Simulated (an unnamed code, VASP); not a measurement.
## Two plane-wave programs on S

INCAR

```
ALGO     = Normal         # electronic algorithm
EDIFF    = 1E-7           # SCF threshold, eV
ENCUT    = 520            # plane-wave cutoff, eV
GGA      = PS             # functional
ISIF     = 2              # what is computed and relaxed
ISMEAR   = 0              # smearing method
LASPH    = True           # aspherical terms in the spheres
LCHARG   = True           # write CHGCAR
LELF     = True           # ELF
LREAL    = False          # projectors in reciprocal space
LVHAR    = True         
LWAVE    = False          # write WAVECAR
NBANDS   = 9              # bands
NELM     = 80             # most SCF steps
PREC     = Accurate       # precision mode
SIGMA    = 0.15           # smearing width, eV
```

Contents of KPOINTS:

```
k-points
0
Gamma
  20 20 20
```

POSCAR

```
S
1.0
    0.0000000000      1.8946328268      2.0940678612
    1.8946328268      0.0000000000      2.0940678612
    1.8946328268      1.8946328268      0.0000000000
S
1
Direct
    0.0000000000      0.0000000000      0.0000000000
```

Input for the unnamed code:

```yaml
crystal:
  lattice:
    - [0.0, 1.8946328268, 2.0940678612]
    - [1.8946328268, 0.0, 2.0940678612]
    - [1.8946328268, 1.8946328268, 0.0]
  atoms:
    - { symbol: S, position: [0.0, 0.0, 0.0] }
basis:
  ecutwfc: 420
kpoints:
  mp_grid: { grid: [20, 20, 20] }
hamiltonian:
  xc: pbesol
scf:
  occupations: { method: gaussian, width: 0.15 }
output:
  forces: true
  stress: true
  eigenvalues: true
```

Change from the starting cell: strain -0.050 along x and y, +0.050 along z, atoms carried along.

Alike in both runs: task single point; functional PBEsol; k mesh 20 × 20 × 20; occupations gaussian, width 0.15 eV; no spin polarisation.

|  | VASP | unnamed code |
| --- | --- | --- |
| version | VASP 6.6.1 | unnamed code |
| potentials or method | VASP PAW PBE potentials, release 64 (S) | scalar-relativistic, plane waves, PAW |
| plane-wave cutoff (eV) | 520 | 420 |
| valence electrons in the cell | 6 | 6 |

VASP gave:

| Quantity | Value |
| --- | --- |
| gap on the k mesh at the Fermi level (eV) | none |
| pressure (GPa) | -0.6 |
| traceless stress, the component that is largest in VASP (GPa) | 6.37 |

Estimate the unnamed code's values.

gap on the k mesh at the Fermi level (eV): none; pressure (GPa): -0.7; traceless stress, the component that is largest in VASP (GPa): 6.38.

VASP's potentials were made for PBE, not for PBEsol. A gap of «none» marks a metal or a gap that the smearing closes.
